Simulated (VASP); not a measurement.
Set up this calculation in VASP 6.6.1, as the native input.

```yaml
Task: single point
Functional: PBEsol
Potentials_or_basis: VASP PAW PBE potentials, release 64 (In_d, As)
Cutoff: 400 eV
k_mesh: 6 × 4 × 1
Occupations: gaussian, width 0.03 eV
Spin: no spin polarisation
Dipole_correction: yes
Further_INCAR_settings: ALGO = Normal; EDIFF = 1e-06; NBANDS = 66; NELMDL = -8
```

The structure of InAs lies in POSCAR:

```
InAs
1.0
    4.2977138359      0.0000000000      0.0000000000
    0.0000000000      7.0490540019      0.0000000000
    0.0000000000      0.0000000000     22.6844947786
In As
6 6
Direct
    0.5000000000     -0.0512477189      0.3350620225
    0.0000000000      0.5236215874      0.3577646940
    0.0000000000      0.0115268430      0.4754638572
    0.5000000000      0.5115227755      0.5245367502
    0.5000000000      0.0236137750      0.6422371445
    1.0000000000      0.4487405298      0.6649396003
    0.5000000000      0.6104713665      0.2951224791
    0.0000000000      0.1395314558      0.3644350344
    0.0000000000      0.6351202965      0.4698843928
    0.5000000000      0.1351169600      0.5301172675
    0.5000000000      0.6395221539      0.6355655466
    1.0000000000      0.1104599756      0.7048800640
```

These files were run (other wordings do the same):

INCAR

```
  PREC = Accurate
  ENCUT = 400
  EDIFF = 1E-6
  ISMEAR = 0
  SIGMA = 0.03
  LREAL = F
  LASPH = T
  NELM = 120
  ALGO = Normal
  ISIF = 2
  LWAVE = F
  LCHARG = F
  LDIPOL = T
  IDIPOL = 3
  DIPOL = 0.5 0.5 0.500
  GGA = PS
  NBANDS = 66
  GGA_COMPAT = F
  NELMDL = -8
```

KPOINTS

```
regular mesh
0
Gamma
  6 4 1
```

Potentials or basis: VASP PAW PBE potentials, release 64 (In_d, As).

Launch:

```sh
$ cat potpaw_PBE.64/In_d/POTCAR potpaw_PBE.64/As/POTCAR > POTCAR
$ mpirun -np 1 vasp_std > vasp.out
```

It gave:

```json
{
 "Largest force": "0.021 eV/Å",
 "Band gap on the k mesh": "0.59 eV"
}
```

Caveat: the PAW data sets were made with another functional, which shifts forces and pressure a little; spin-orbit coupling is left out, which moves the levels of the heavy elements.

Wall time 20 min on 1 thread of Intel Xeon 8259CL, on a shared host, peak memory 0.63 GiB.
